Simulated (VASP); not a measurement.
A run of VASP 6.6.1:

File INCAR:

```
PREC     = Accurate       # precision mode
ENCUT    = 500            # plane-wave cutoff, eV
EDIFF    = 1E-7           # SCF threshold, eV
ISMEAR   = -1             # smearing method
SIGMA    = 0.02           # smearing width, eV
LREAL    = False          # projectors in reciprocal space
LASPH    = True           # aspherical terms in the spheres
NELM     = 120            # most SCF steps
ALGO     = Normal         # electronic algorithm
ISIF     = 3              # what is computed and relaxed
LWAVE    = False          # write WAVECAR
LCHARG   = False          # write CHGCAR
GGA      = PE             # functional
IVDW     = 13             # dispersion correction
IBRION   = 2              # ionic algorithm
NSW      = 80             # ionic steps
EDIFFG   = -0.005         # ionic threshold
GGA_COMPAT= False        
NELMIN   = 4
```

File KPOINTS:

```
Automatic mesh
0
Gamma
  12 12 2
```

Contents of POSCAR:

```
GaS
1.0
    3.5899992875      0.0000000000      0.0000000000
   -1.7949996438      3.1090305826      0.0000000000
    0.0000000000      0.0000000000     15.4506922225
Ga S
4 4
Direct
    0.3333333333      0.6666666667      0.1707832505
    0.6666666667      0.3333333333      0.6707832505
    0.3333333333      0.6666666667      0.3292167495
    0.6666666667      0.3333333333      0.8292167495
    0.3333333333      0.6666666667      0.6003454251
    0.6666666667      0.3333333333      0.1003454251
    0.3333333333      0.6666666667      0.8996545749
    0.6666666667      0.3333333333      0.3996545749
```

Potentials or basis: VASP PAW PBE potentials, release 64 (Ga_d, S).

Launch:

```console
$ cat potpaw_PBE.64/Ga_d/POTCAR potpaw_PBE.64/S/POTCAR > POTCAR
$ mpirun -np 1 vasp_std > vasp.out
```

Hardware: 1 thread of Intel(R) Xeon(R) Platinum 8259CL CPU @ 2.50GHz (Skylake/Cascade Lake), with other jobs on the host.

Estimate the wall time of this run.

It took 55 min on 1 thread of Intel(R) Xeon(R) Platinum 8259CL CPU @ 2.50GHz (Skylake/Cascade Lake) (shared host), peak memory 0.44 GiB. Counts: scf iterations 132, k points 38, ion steps 15.
